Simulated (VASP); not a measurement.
# Si2W (I4/mmm) in VASP: a series of runs, part 2 of 2

VASP 6.6.1. Earlier steps stand in the parts before.

## 3. Single point, revPBE

File INCAR:

```
SYSTEM = Si2W
ALGO = Normal
EDIFF = 1E-6
ENCUT = 500
GGA = RE
GGA_COMPAT = .FALSE.
ISIF = 2
ISMEAR = 0
LASPH = .TRUE.
LCHARG = .TRUE.
LELF = .TRUE.
LREAL = .FALSE.
LVHAR = .TRUE.
LWAVE = .FALSE.
NBANDS = 18
NELM = 120
PREC = Accurate
SIGMA = 0.05
```

File KPOINTS:

```
k-points
0
G
  10 10 10
  0 0 0
```

File POSCAR:

```
Si2W
1.0
   -1.6097471996      1.6097471996      3.9216820591
    1.6097471996     -1.6097471996      3.9216820591
    1.6097471996      1.6097471996     -3.9216820591
Si W
2 1
Direct
    0.3346434119      0.3346434119      0.0000000000
    0.6653565881      0.6653565881      0.0000000000
    0.0000000000      0.0000000000      0.0000000000
```

Potentials or basis: VASP PAW PBE potentials, release 64 (Si, W_sv).

Launch:

```sh
$ cat potpaw_PBE.64/Si/POTCAR potpaw_PBE.64/W_sv/POTCAR > POTCAR
$ mpirun -np 1 vasp_std > vasp.out
```

OUTCAR:

```text
SYSTEM = Si2W
   EDIFF = 1E-6
   ENCUT = 500
   GGA = RE
   ISIF = 2
   ISMEAR = 0
   LASPH = .TRUE.
   LREAL = .FALSE.
   NELM = 120
   PREC = Accurate

 ion  position               nearest neighbor table
   1  0.335  0.335  0.000-   2 2.59   3 2.62   3 2.62   3 2.62   3 2.62   3 2.62   2 2.64   2 2.64
                             2 2.64   2 2.64
   2  0.665  0.665  0.000-   1 2.59   3 2.62   3 2.62   3 2.62   3 2.62   3 2.62   1 2.64   1 2.64
                             1 2.64   1 2.64
   3  0.000  0.000  0.000-   2 2.62   2 2.62   1 2.62   1 2.62   2 2.62   2 2.62   1 2.62   1 2.62
                             1 2.62   2 2.62

  LATTYP: Found a body centered tetragonal cell.
 ALAT       =     3.2194943992
 C/A-ratio  =     2.4362098969

  Lattice vectors:

 A1 = (  -1.6097471996,   1.6097471996,   3.9216820591)
 A2 = (   1.6097471996,  -1.6097471996,   3.9216820591)
 A3 = (   1.6097471996,   1.6097471996,  -3.9216820591)

Analysis of symmetry for initial positions (statically):
=====================================================================
 Subroutine PRICEL returns:
 Original cell was already a primitive cell.

 Routine SETGRP: Setting up the symmetry group for a
 body centered tetragonal supercell.

 Subroutine GETGRP returns: Found 16 space group operations
 (whereof 16 operations were pure point group operations)
 out of a pool of 16 trial point group operations.

The static configuration has the point symmetry D_4h.

Analysis of symmetry for dynamics (positions and initial velocities):
=====================================================================
 Subroutine PRICEL returns:
 Original cell was already a primitive cell.

 Routine SETGRP: Setting up the symmetry group for a
 body centered tetragonal supercell.

 Subroutine GETGRP returns: Found 16 space group operations
 (whereof 16 operations were pure point group operations)
 out of a pool of 16 trial point group operations.

The dynamic configuration has the point symmetry D_4h.

 Subroutine INISYM returns: Found 16 space group operations
 (whereof 16 operations are pure point group operations),
 and found     1 'primitive' translations

----------------------------------------------------------------------------------------

                                     Primitive cell

  volume of cell :      40.6488

  direct lattice vectors                    reciprocal lattice vectors
    -1.609747200  1.609747200  3.921682059     0.000000000  0.310607777  0.127496312
     1.609747200 -1.609747200  3.921682059     0.310607777  0.000000000  0.127496312
     1.609747200  1.609747200 -3.921682059     0.310607777  0.310607777  0.000000000

  length of vectors
     4.534552047  4.534552047  4.534552047     0.335756610  0.335756610  0.439265732

  position of ions in fractional coordinates (direct lattice)
     0.334643412  0.334643412  0.000000000
     0.665356588  0.665356588  0.000000000
     0.000000000  0.000000000  0.000000000

  ion indices of the primitive-cell ions
   primitive index   ion index
                 1           1
                 2           2
                 3           3

----------------------------------------------------------------------------------------

 KPOINTS: k-points

[... 22 lines left out ...]
 Following reciprocal coordinates:
            Coordinates               Weight
  0.000000  0.000000  0.000000      1.000000
  0.100000  0.000000  0.000000      8.000000
  0.200000  0.000000  0.000000      8.000000
  0.300000  0.000000 -0.000000      8.000000
  0.400000  0.000000  0.000000      8.000000
  0.500000  0.000000  0.000000      4.000000
[... 16 lines left out ...]
  0.300000  0.300000 -0.000000      8.000000
  0.400000  0.300000 -0.000000     16.000000
 [... further k-points ...]
   k-points           NKPTS =    102   k-points in BZ     NKDIM =    102   number of bands    NBANDS=     18
   number of dos      NEDOS =    301   number of ions     NIONS =      3
   total plane-waves  NPLWV =  46656
   dimension x,y,z NGX =    36 NGY =   36 NGZ =   36
   dimension x,y,z NGXF=    72 NGYF=   72 NGZF=   72
   ions per type =               2   1
   NGX,Y,Z   is equivalent  to a cutoff of  13.20, 13.20, 13.20 a.u.
   NGXF,Y,Z  is equivalent  to a cutoff of  26.40, 26.40, 26.40 a.u.
 SYSTEM =  Si2W
   PREC   = accura    normal or accurate (medium, high low for compatibility)
   ISTART =      0    job   : 0-new  1-cont  2-samecut
   ICHARG =      2    charge: 1-file 2-atom 10-const
   ISPIN  =      1    spin polarized calculation?
   LNONCOLLINEAR =      F non collinear calculations
   LSORBIT =      F    spin-orbit coupling
   LASPH  =      T    aspherical Exc in radial PAW
   ENCUT  =  500.0 eV  36.75 Ry    6.06 a.u.   8.27  8.27  8.27*2*pi/ulx,y,z
   NELM   =    120;   NELMIN=  2; NELMDL= -5     # of ELM steps
   EDIFF  = 0.1E-05   stopping-criterion for ELM
   LREAL  =      F    real-space projection
   EDIFFG = 0.1E-04   stopping-criterion for IOM
   NSW    =      0    number of steps for IOM
   IBRION =     -1    ionic relax: 0-MD 1-quasi-New 2-CG
   NFREE  =      0    steps in history (QN), initial steepest desc. (CG)
   ISIF   =      2    stress and relaxation
   ISYM   =      2    0-nonsym 1-usesym 2-fastsym
   POTIM  = 0.5000    time-step for ionic-motion
   TEBEG  =    0.0;   TEEND  =   0.0 temperature during run
   PSTRESS=    0.0 pullay stress
   NELECT =      22.0000    total number of electrons
   NUPDOWN=      -1.0000    fix difference up-down
   EMIN   =  10.00;   EMAX   =-10.00  energy-range for DOS
   EFERMI =   0.00;   METHOD = LEGACY
   ISMEAR =     0;   SIGMA  =   0.05  broadening in eV -4-tet -1-fermi 0-gaus
   EFERMI_NEDOS =   21; number of points for ismear=-14 and -15
   IALGO  =     38    algorithm
   IMIX   =      4    mixing-type and parameters
     AMIX     =   0.40;   BMIX     =  1.00
     AMIX_MAG =   1.60;   BMIX_MAG =  1.00
  volume/ion in A,a.u.               =      13.55        91.44
  Fermi-wavevector in a.u.,A,eV,Ry     =   1.334135  2.521150 24.217234  1.779917
  Thomas-Fermi vector in A             =   2.462940
   LORBIT       =      0    0 simple, 1 ext, 2 COOP (PROOUT), +10 PAW based schemes
   GGA     = RE    functional components
   LHFCALC =     F    Hartree Fock is set to
   AEXX    =    0.0000 exact exchange contribution
   IVDW    =     0    specifies the selected vdW correction
   LEPSILON=     F    determine dielectric tensor
   LRPA    =     F    only Hartree local field effects (RPA)
 non-spin polarized calculation
 Gauss-broadening in eV      SIGMA  =   0.05
  energy-cutoff  :      500.00
  volume of cell :       40.65
 maximum number of plane-waves:      1054
 NGX is ok and might be reduce to    36

 number of electron      21.9999999 magnetization

 Free energy of the ion-electron system (eV)
  ---------------------------------------------------
  ext. energy  EPLUGINS =         0.00000000
  ---------------------------------------------------
  free energy    TOTEN  =       -23.88539320 eV

  energy without entropy =      -23.88474362  energy(sigma->0) =      -23.88506841

 E-fermi :  11.9489     XC(G=0): -12.4834

 val. band max:       11.9418098026   @ k =  -0.2000  -0.3000   0.2000
 cond. band min:      11.9656250702   @ k =   0.5000   0.5000   0.3000
 fundamental gap:      0.0238152676
 Fermi energy:        11.9488845732

 k-point     1 :       0.0000    0.0000    0.0000
  band No.  band energies     occupation
      1     -61.9207      2.00000
      2     -26.1772      2.00000
      3     -26.1561      2.00000
      4     -26.1561      2.00000
      5      -2.0893      2.00000
      6       5.1259      2.00000
[... 481 lines left out ...]
      5       2.2137      2.00000
      6       3.2949      2.00000
[... 10 lines left out ...]
     17      19.1929      0.00000
     18      20.8807      0.00000

 [... further k-points ...]

------------------------ aborting loop because EDIFF is reached ----------------------------------------

  FORCE on cell =-STRESS in cart. coord.  units (eV):
  Direction    XX          YY          ZZ          XY          YZ          ZX
  --------------------------------------------------------------------------------------
  -------------------------------------------------------------------------------------
  Total        0.9912066      0.9912066      0.9840492      0.0000000     -0.0000000      0.0000000
  in kB       39.0685284     39.0685284     38.7864177      0.0000000     -0.0000000      0.0000000
  external PRESSURE =      38.9744915 kB  Pullay stress =       0.0000000 kB

 VOLUME and BASIS-vectors are now :
 -----------------------------------------------------------------------------
  energy-cutoff  :      500.00
  volume of cell :       40.65
      direct lattice vectors                 reciprocal lattice vectors
    -1.609747200  1.609747200  3.921682059     0.000000000  0.310607777  0.127496312
     1.609747200 -1.609747200  3.921682059     0.310607777  0.000000000  0.127496312
     1.609747200  1.609747200 -3.921682059     0.310607777  0.310607777  0.000000000

 POSITION                                       TOTAL-FORCE (eV/Angst)
 -----------------------------------------------------------------------------------
      0.00000      0.00000      2.62473         0.000000      0.000000     -0.029547
      0.00000      0.00000      5.21863        -0.000000     -0.000000      0.029547
      0.00000      0.00000      0.00000         0.000000      0.000000      0.000000
 -----------------------------------------------------------------------------------
    total drift:                                0.000000      0.000000      0.000000

  FREE ENERGIE OF THE ION-ELECTRON SYSTEM (eV)
  ---------------------------------------------------
  free  energy   TOTEN  =       -23.8853931980 eV

  energy  without entropy=      -23.8847436188  energy(sigma->0) =      -23.88506841
```

OSZICAR:

```text
N       E                     dE             d eps       ncg     rms          rms(c)
DAV:   1     0.129022713806E+03    0.12902E+03   -0.10534E+04  3672   0.119E+03
DAV:   2    -0.202285890970E+02   -0.14925E+03   -0.14568E+03  4238   0.316E+02
DAV:   3    -0.246927921907E+02   -0.44642E+01   -0.44151E+01  4604   0.494E+01
DAV:   4    -0.247294645736E+02   -0.36672E-01   -0.36639E-01  4302   0.482E+00
DAV:   5    -0.247298670441E+02   -0.40247E-03   -0.40245E-03  4384   0.528E-01    0.251E+01
DAV:   6    -0.239877870788E+02    0.74208E+00   -0.34617E+00  3952   0.132E+01    0.877E+00
DAV:   7    -0.239079172425E+02    0.79870E-01   -0.24381E-01  3948   0.273E+00    0.460E+00
DAV:   8    -0.238858411821E+02    0.22076E-01   -0.45426E-02  4174   0.170E+00    0.369E-01
DAV:   9    -0.238854801806E+02    0.36100E-03   -0.11028E-03  4196   0.265E-01    0.222E-01
DAV:  10    -0.238854002790E+02    0.79902E-04   -0.32095E-04  4320   0.153E-01    0.444E-02
DAV:  11    -0.238853927588E+02    0.75202E-05   -0.41433E-05  4218   0.464E-02    0.209E-02
DAV:  12    -0.238853931980E+02   -0.43919E-06   -0.16786E-06  3104   0.901E-03
   1 F= -.23885393E+02 E0= -.23885068E+02  d E =-.649579E-03
```

stdout:

```text
POSCAR found type information on POSCAR SiW
 POSCAR found :  2 types and       3 ions
 scaLAPACK will be used
 -----------------------------------------------------------------------------
|                                                                             |
|                                                                             |
|     You enforced a specific xc type in the INCAR file but a different       |
|     I HOPE YOU KNOW WHAT YOU ARE DOING!                                     |
|                                                                             |
 -----------------------------------------------------------------------------

 LDA part: xc-table for (Slater+PW92), standard interpolation
 POSCAR, INCAR and KPOINTS ok, starting setup
 FFT: planning ... GRIDC
 FFT: planning ... GRID_SOFT
 FFT: planning ... GRID
 WAVECAR not read
 entering main loop
```

It took 97 s on 1 thread of Intel Xeon 8481C, shared host; peak memory 0.24 GiB.

Results:

```
Free energy            : -23.8854 eV
Pressure               : 3.9 GPa
Largest force          : 0.030 eV/Å
Band gap on the k mesh : zero (bands 11 and 12 overlap by 1.30 eV)
```

Forces on the atoms (eV/Å):
```
Si   0.000  0.000 -0.030
Si   0.000  0.000  0.030
W    0.000  0.000  0.000
```

Levels at points of the mesh, in eV from the Fermi level:
```
           k point  band 7  band 8  band 9  band 10  band 11  band 12  band 13  band 14  band 15  band 16
(0.00, 0.00, 0.00)   -3.73   -3.28   -2.83    -2.83     0.62     2.73     2.90     3.05     3.05     4.61
(0.50, 0.00, 0.00)   -5.71   -4.86   -2.78    -2.74    -0.43     2.71     2.77     3.93     4.41     5.07
(0.50, 0.50, 0.00)   -6.00   -5.48   -5.00    -3.23    -1.78     2.78     2.98     3.13     3.89     4.28
(0.50, 0.50, 0.50)   -3.81   -2.57   -0.85    -0.85    -0.49    -0.49     0.79     4.51     4.90     6.12
```

Caveat: the cell stands under pressure; the PAW data sets were made with another functional, which shifts forces and pressure a little; spin-orbit coupling is left out, which moves the levels of the heavy elements.

The gap in the log of VASP goes by the Fermi energy; the results here count the filled bands.